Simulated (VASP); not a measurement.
# Br (Cmce) in VASP: single point with PBE

Aim: the single point of Br with PBE.

All numbers are computed with VASP 6.6.1; they aren't measurements. Logs are shortened: lines on timing, memory, paths and dates and some standing lists are left out, and cuts for length are marked.

**1. The cell of the first run**

Symmetry: Cmce, No. 64, orthorhombic system. Conventional cell: a = 8.239 Å, b = 4.279 Å, c = 8.728 Å, α = 90.00°, β = 90.00°, γ = 90.00°. Br (site symmetry m) has 3 Br at 2.39 to 3.14 Å within 3.2 Å.

**2. Single point, PBE, non-collinear spin, zero start, spin-orbit coupling (38.46 Å³/atom)**

Contents of INCAR:

```
ALGO = Normal
EDIFF = 1E-7
ENCUT = 520
GGA = PE
GGA_COMPAT = False
ISIF = 2
ISMEAR = 0
LASPH = True
LCHARG = False
LNONCOLLINEAR = True
LORBIT = 11
LORBMOM = True
LREAL = False
LSORBIT = True
LWAVE = False
MAGMOM = 0 0 0 0 0 0 0 0 0 0 0 0
NBANDS = 42
NELM = 150
PREC = Accurate
SIGMA = 0.05
```

Contents of KPOINTS:

```
k-points
0
Gamma
  6 6 4
```

Contents of POSCAR:

```
Br
1.0
    4.1195851757     -2.1394477028      0.0000000000
    4.1195851757      2.1394477028      0.0000000000
    0.0000000000      0.0000000000      8.7277999077
Br
4
Direct
    0.8589199821      0.1410800179      0.1183615139
    0.1410800179      0.8589199821      0.8816384861
    0.3589199821      0.6410800179      0.3816384861
    0.6410800179      0.3589199821      0.6183615139
```

Potentials or basis: VASP PAW PBE potentials, release 64 (Br).

Launch:

```bash
> cat potpaw_PBE.64/Br/POTCAR > POTCAR
> mpirun -np 1 vasp_ncl > vasp.out
```

OUTCAR:

```text
EDIFF = 1E-7
   ENCUT = 520
   GGA = PE
   ISIF = 2
   ISMEAR = 0
   LASPH = True
   LNONCOLLINEAR = True
   LORBIT = 11
   LREAL = False
   LSORBIT = True
   NELM = 150
   PREC = Accurate

 ion  position               nearest neighbor table
   1  0.859  0.141  0.118-   2 2.39
   2  0.141  0.859  0.882-   1 2.39
   3  0.359  0.641  0.382-   4 2.39
   4  0.641  0.359  0.618-   3 2.39

  LATTYP: Found a base centered orthorhombic cell.
 ALAT       =     4.2788954056
 B/A-ratio  =     1.9255367497
 C/A-ratio  =     2.0397320057

  Lattice vectors:

 A1 = (  -4.1195851757,  -2.1394477028,   0.0000000000)
 A2 = (   4.1195851757,  -2.1394477028,   0.0000000000)
 A3 = (   0.0000000000,   0.0000000000,   8.7277999077)

Analysis of symmetry for initial positions (statically):
=====================================================================
 Subroutine PRICEL returns:
 Original cell was already a primitive cell.

 Routine SETGRP: Setting up the symmetry group for a
 base centered orthorhombic supercell.

 Subroutine GETGRP returns: Found  8 space group operations
 (whereof  4 operations were pure point group operations)
 out of a pool of  8 trial point group operations.

The static configuration has the point symmetry C_2h.
 The point group associated with its full space group is D_2h.

Analysis of symmetry for dynamics (positions and initial velocities):
=====================================================================
 Subroutine PRICEL returns:
 Original cell was already a primitive cell.

 Routine SETGRP: Setting up the symmetry group for a
 base centered orthorhombic supercell.

 Subroutine GETGRP returns: Found  8 space group operations
 (whereof  4 operations were pure point group operations)
 out of a pool of  8 trial point group operations.

The dynamic configuration has the point symmetry C_2h.
 The point group associated with its full space group is D_2h.

Analysis of structural, dynamic, and magnetic symmetry:
=====================================================================
 Subroutine PRICEL returns:
 Original cell was already a primitive cell.

 Routine SETGRP: Setting up the symmetry group for a
 base centered orthorhombic supercell.

 Subroutine GETGRP returns: Found  8 space group operations
 (whereof  4 operations were pure point group operations)
 out of a pool of  8 trial point group operations.

The overall configuration has the point symmetry C_2h.
 The point group associated with its full space group is D_2h.

 Subroutine INISYM returns: Found  8 space group operations
 (whereof  4 operations are pure point group operations),
 and found     1 'primitive' translations

----------------------------------------------------------------------------------------

                                     Primitive cell

  volume of cell :     153.8473

  direct lattice vectors                    reciprocal lattice vectors
     4.119585176 -2.139447703  0.000000000     0.121371444 -0.233705175  0.000000000
     4.119585176  2.139447703  0.000000000     0.121371444  0.233705175  0.000000000
     0.000000000  0.000000000  8.727799908     0.000000000  0.000000000  0.114576412

  length of vectors
     4.642005870  4.642005870  8.727799908     0.263342242  0.263342242  0.114576412

  position of ions in fractional coordinates (direct lattice)
     0.858919982  0.141080018  0.118361514
     0.141080018  0.858919982  0.881638486
     0.358919982  0.641080018  0.381638486
     0.641080018  0.358919982  0.618361514

  ion indices of the primitive-cell ions
   primitive index   ion index
                 1           1
                 2           2
                 3           3
                 4           4

[... 115 lines left out ...]
 Free energy of the ion-electron system (eV)
  ---------------------------------------------------
  ext. energy  EPLUGINS =         0.00000000
  ---------------------------------------------------
  free energy    TOTEN  =        -6.69992452 eV

  energy without entropy =       -6.69992452  energy(sigma->0) =       -6.69992452

 E-fermi :  -0.7916     XC(G=0):  -7.2475

 val. band max:       -1.0206833494   @ k =   0.0000   0.0000   0.0000
 cond. band min:       0.3007392173   @ k =   0.0000   0.0000   0.0000
 fundamental gap:      1.3214225667
 Fermi energy:        -0.7915652928

 k-point     1 :       0.0000    0.0000    0.0000
  band No.  band energies     occupation
      1     -16.6728      1.00000
      2     -16.6728      1.00000
      3     -16.1388      1.00000
      4     -16.1388      1.00000
      5     -14.5343      1.00000
      6     -14.5343      1.00000
[... 1021 lines left out ...]
     39       7.7245      0.00000
     40       7.7245      0.00000

 [... further k-points ...]

 [bands above 40 left out]

------------------------ aborting loop because EDIFF is reached ----------------------------------------

  FORCE on cell =-STRESS in cart. coord.  units (eV):
  Direction    XX          YY          ZZ          XY          YZ          ZX
  --------------------------------------------------------------------------------------
  -------------------------------------------------------------------------------------
  Total        0.0891388      0.0065362      0.0461615      0.0000000      0.0000000      0.0000000
  in kB        0.9282985      0.0680684      0.4807288      0.0000000      0.0000000      0.0000000
  external PRESSURE =       0.4923652 kB  Pullay stress =       0.0000000 kB

 VOLUME and BASIS-vectors are now :
 -----------------------------------------------------------------------------
  energy-cutoff  :      520.00
  volume of cell :      153.85
      direct lattice vectors                 reciprocal lattice vectors
     4.119585176 -2.139447703  0.000000000     0.121371444 -0.233705175  0.000000000
     4.119585176  2.139447703  0.000000000     0.121371444  0.233705175  0.000000000
     0.000000000  0.000000000  8.727799908     0.000000000  0.000000000  0.114576412

 POSITION                                       TOTAL-FORCE (eV/Angst)
 -----------------------------------------------------------------------------------
      4.11959     -1.53578      1.03304         0.000000      0.010761      0.015587
      4.11959      1.53578      7.69476         0.000000     -0.010761     -0.015587
      4.11959      0.60367      3.33086         0.000000      0.010761     -0.015587
      4.11959     -0.60367      5.39694         0.000000     -0.010761      0.015587
 -----------------------------------------------------------------------------------
    total drift:                               -0.000000     -0.000000     -0.000000

  FREE ENERGIE OF THE ION-ELECTRON SYSTEM (eV)
  ---------------------------------------------------
  free  energy   TOTEN  =        -6.6999245230 eV

  energy  without entropy=       -6.6999245230  energy(sigma->0) =       -6.69992452

 orbital moment (x)

 # of ion     p       d       tot
 ----------------------------------------
  1         0.000   0.000   0.000
  2         0.000   0.000   0.000
  3        -0.000  -0.000  -0.000
  4        -0.000  -0.000  -0.000
 ----------------------------------------
           -0.000  -0.000  -0.000

 orbital moment (y)

 # of ion     p       d       tot
 ----------------------------------------
  1         0.000  -0.000  -0.000
  2         0.000  -0.000  -0.000
  3         0.000  -0.000  -0.000
  4         0.000   0.000   0.000
 ----------------------------------------
            0.000  -0.000  -0.000

 orbital moment (z)

 # of ion     p       d       tot
 ----------------------------------------
  1         0.000   0.000   0.000
  2         0.000   0.000   0.000
  3         0.000  -0.000  -0.000
  4         0.000  -0.000  -0.000
 ----------------------------------------
            0.000  -0.000  -0.000

 Spin-Orbit-Coupling matrix elements

 Ion:    1  E_soc:     -0.0666008
 l=   1
     0.0000000    -0.0119627    -0.0100603
    -0.0119627     0.0000000    -0.0112758
    -0.0100603    -0.0112758     0.0000000
 l=   2
     0.0000000    -0.0000017     0.0000000    -0.0000002     0.0000002
    -0.0000017     0.0000000    -0.0000015     0.0000004     0.0000004
     0.0000000    -0.0000015     0.0000000     0.0000021     0.0000000
    -0.0000002     0.0000004     0.0000021     0.0000000    -0.0000014
     0.0000002     0.0000004     0.0000000    -0.0000014     0.0000000
 l=   3
     0.0000000     0.0000000     0.0000000     0.0000000     0.0000000     0.0000000     0.0000000
     0.0000000     0.0000000     0.0000000     0.0000000     0.0000000     0.0000000     0.0000000
     0.0000000     0.0000000     0.0000000     0.0000000     0.0000000     0.0000000     0.0000000
     0.0000000     0.0000000     0.0000000     0.0000000     0.0000000     0.0000000     0.0000000
[... 49 lines left out ...]
 l=   2
     0.0000000    -0.0000017     0.0000000    -0.0000002     0.0000002
    -0.0000017     0.0000000    -0.0000015     0.0000004     0.0000004
     0.0000000    -0.0000015     0.0000000     0.0000021     0.0000000
    -0.0000002     0.0000004     0.0000021     0.0000000    -0.0000014
     0.0000002     0.0000004     0.0000000    -0.0000014     0.0000000
 l=   3
     0.0000000     0.0000000     0.0000000     0.0000000     0.0000000     0.0000000     0.0000000
     0.0000000     0.0000000     0.0000000     0.0000000     0.0000000     0.0000000     0.0000000
     0.0000000     0.0000000     0.0000000     0.0000000     0.0000000     0.0000000     0.0000000
     0.0000000     0.0000000     0.0000000     0.0000000     0.0000000     0.0000000     0.0000000
     0.0000000     0.0000000     0.0000000     0.0000000     0.0000000     0.0000000     0.0000000
     0.0000000     0.0000000     0.0000000     0.0000000     0.0000000     0.0000000     0.0000000
     0.0000000     0.0000000     0.0000000     0.0000000     0.0000000     0.0000000     0.0000000

 total charge

# of ion       s       p       d       tot
------------------------------------------
    1        1.640   3.068   0.032   4.740
    2        1.640   3.068   0.032   4.740
    3        1.640   3.068   0.032   4.740
    4        1.640   3.068   0.032   4.740
--------------------------------------------------
tot          6.558  12.273   0.128  18.960

 magnetization (x)

# of ion       s       p       d       tot
------------------------------------------
    1        0.000   0.000   0.000   0.000
    2        0.000   0.000   0.000   0.000
    3       -0.000  -0.000  -0.000  -0.000
    4       -0.000  -0.000  -0.000  -0.000
--------------------------------------------------
tot          0.000   0.000   0.000   0.000

 magnetization (y)

# of ion       s       p       d       tot
------------------------------------------
    1        0.000   0.000   0.000   0.000
    2        0.000   0.000   0.000   0.000
    3        0.000   0.000   0.000   0.000
    4        0.000   0.000   0.000   0.000
--------------------------------------------------
tot          0.000   0.000   0.000   0.000

 magnetization (z)

# of ion       s       p       d       tot
------------------------------------------
    1        0.000   0.000   0.000   0.000
    2        0.000   0.000   0.000   0.000
    3        0.000   0.000   0.000   0.000
    4        0.000   0.000   0.000   0.000
--------------------------------------------------
tot          0.000   0.000   0.000   0.000
```

It took 12 min on 1 thread of AMD EPYC (Zen 4), shared host; peak memory 0.79 GiB.

What came out:

| Item | Value |
| --- | --- |
| Free energy | -6.6999 eV |
| Pressure | 0.0 GPa |
| Largest force | 0.019 eV/Å |
| Net moment | 0.00 μB per cell |
| Valence electrons inside the program's atomic spheres | Br 4.74 |

Forces on the atoms (eV/Å):
```
Br   0.000  0.011  0.016
Br   0.000 -0.011 -0.016
Br   0.000  0.011 -0.016
Br   0.000 -0.011  0.016
```

Moments on the atoms (μB; x, y, z):
```
Br  0.00 0.00 0.00
Br  0.00 0.00 0.00
Br  0.00 0.00 0.00
Br  0.00 0.00 0.00
```

Caveat: this functional lacks dispersion, which holds the molecules together, so the pressure and a relaxed volume are unreliable.
